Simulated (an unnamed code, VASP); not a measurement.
# GdN in VASP and in the unnamed code

```xyz
4
Lattice="4.0816 0.0000 0.0000 -2.0408 3.5347 0.0000 0.0000 0.0000 5.0146" Properties=species:S:1:pos:R:3 pbc="T T T"
Gd    2.0408    1.1782    3.7610
Gd    0.0000    2.3565    1.2537
N     2.0408    1.1782    1.2537
N     0.0000    2.3565    3.7610
```

Change from the starting cell: species swapped into the MgO type (P6_3/mmc, No. 194).

Alike in both runs: functional PBE; k mesh 6 × 6 × 4; occupations gaussian, width 0.1 eV; collinear spin.

The unnamed code relaxed the structure, and its values are those at the end. VASP's run is a single point on that final structure, the one shown.

|  | VASP | unnamed code |
| --- | --- | --- |
| version | VASP 6.6.1 | unnamed code |
| potentials or method | VASP PAW PBE potentials, release 64 (Gd, N) | scalar-relativistic, plane waves, PAW |
| plane-wave cutoff (eV) | 520 | 420 |
| valence electrons in the cell | 46 | 46 |

|  | VASP | unnamed code | unnamed code less VASP |
| --- | --- | --- | --- |
| gap on the k mesh at the Fermi level (eV) | 0.76 | 0.75 | -0.007 |
| least direct gap on the mesh (eV) | 0.82 | 0.82 | -0.004 |
| pressure (GPa) | 0.1 | 0.0 | -0.04 |
| net moment per atom (μB) | 0.00 | 0.00 | 0.000 |
| size of the moment on the site where the two differ most (μB) | 6.77 | 6.80 | +0.031 |

Site moments also hang on the region over which each program counts them.

Neither program's run includes spin-orbit coupling.

Cost of the runs:

|  | VASP | unnamed code |
| --- | --- | --- |
| wall time | not given | 177 s |
| run on | 1 core | 1 thread |
| processor | Intel Xeon 6975P-C (Granite Rapids) | AMD EPYC (Zen 3) |
| launch command | `mpirun -np 1 vasp_std > vasp.out` | `dft run input.yaml --threads 1 --pin off --max-ram 2560MiB --backend cpu --events-out ev --progress --plain --runs-dir out` |

Each time is that of a single run on a shared host, so it is rough. The unnamed code's time covers its whole relaxation, of 7 steps. The unnamed code was a development build.
